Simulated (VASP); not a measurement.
PbSe (Clausthalite), 2 atoms in the cell. Symmetry: Fm-3m, No. 225, cubic system. Conventional cell: a = 6.139 Å, b = 6.139 Å, c = 6.139 Å, α = 90.00°, β = 90.00°, γ = 90.00°. Pb (site symmetry m-3m) has 6 Se at 3.07 Å within 4.0 Å. Se (site symmetry m-3m) has 6 Pb at 3.07 Å within 4.0 Å. 

| Quantity | Value |
| --- | --- |
| Program | VASP 6.6.1 |
| Task | single point |
| Functional | PBE |
| Potentials or basis | VASP PAW PBE potentials, release 64 (Pb_d, Se) |
| Cutoff | 500 eV |
| k mesh | 8 × 8 × 8 |
| Occupations | gaussian, width 0.01 eV |
| Spin | no spin polarisation |
| Dipole correction | no |
| Further INCAR settings | ALGO = Normal; EDIFF = 1e-06; NBANDS = 17 |

Potentials or basis: VASP PAW PBE potentials, release 64 (Pb_d, Se).

The run is started by

```console
$ cat potpaw_PBE.64/Pb_d/POTCAR potpaw_PBE.64/Se/POTCAR > POTCAR
$ mpirun -np 1 vasp_std > vasp.out
```

Hardware: 1 thread of AMD EPYC 7R43 64-Core Processor (Zen 3), with other jobs on the host.

Q: How long does it take, and how much memory?

A: Wall time 25 s on 1 thread of AMD EPYC 7R43 64-Core Processor (Zen 3) (shared host), peak memory 0.15 GiB. Counts: scf iterations 12, k points 29.
